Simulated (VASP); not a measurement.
Crystal: ErCl.

```
Er Cl
1.0
     0.00000    3.20311    3.20311
     3.20311    0.00000    3.20311
     3.20311    3.20311    0.00000
Er Cl
1 1
Direct
  0.75000 0.75000 0.75000
  0.00000 0.00000 0.00000
```

The cell was built from a structure type or drawn by symmetry, and may not be a known phase.

- Program: VASP 6.6.1
- Task: relaxation of cell and atoms
- Functional: PBE
- Potentials or basis: VASP PAW PBE potentials, release 64 (Er, Cl)
- Cutoff: 600 eV
- k mesh: 6 × 6 × 6
- Occupations: gaussian, width 0.1 eV
- Spin: no spin polarisation

At the start: pressure -1.1 GPa; volume 32.86 Å³/atom.

Problem. How do energy, volume and symmetry change on relaxing?

Solution. Over 4 steps the energy falls by 5.9 meV/atom and the volume is 31.09 Å³/atom (-5.4 %); space group F-43m (No. 216, to 0.1 Å) before and after.

Step by step:
| step | energy change (eV) | largest force (eV/Å) | pressure (GPa) | volume (Å³) |
| --- | --- | --- | --- | --- |
| 1 | 0.0000 | 0.0000 | -1.09 | 65.73 |
| 2 | -0.0101 | 0.0000 | -0.72 | 63.63 |
| 3 | -0.0042 | 0.0000 | 1.16 | 60.03 |
| 4 | -0.0117 | 0.0000 | -0.02 | 62.19 |

Final structure:
```
Er Cl
1.0
     0.00000    3.14456    3.14456
     3.14456    0.00000    3.14456
     3.14456    3.14456    0.00000
Er Cl
1 1
Direct
  0.75000 0.75000 0.75000
  0.00000 0.00000 0.00000
```

Caveat: an odd number of electrons without spin polarisation forces a metal; a magnetic or distorted state may lie lower; the run has no spin polarisation; semilocal functionals describe open f shells poorly, which spoils levels, moments and volumes.

Cost: the PBE cell relaxation behind this (2 atoms in its input) needed 8.3 min of wall time on one MPI rank of Intel Xeon 8259CL. Launch command: `mpirun -np 1 vasp_std > vasp.out`. The host was shared with other jobs.
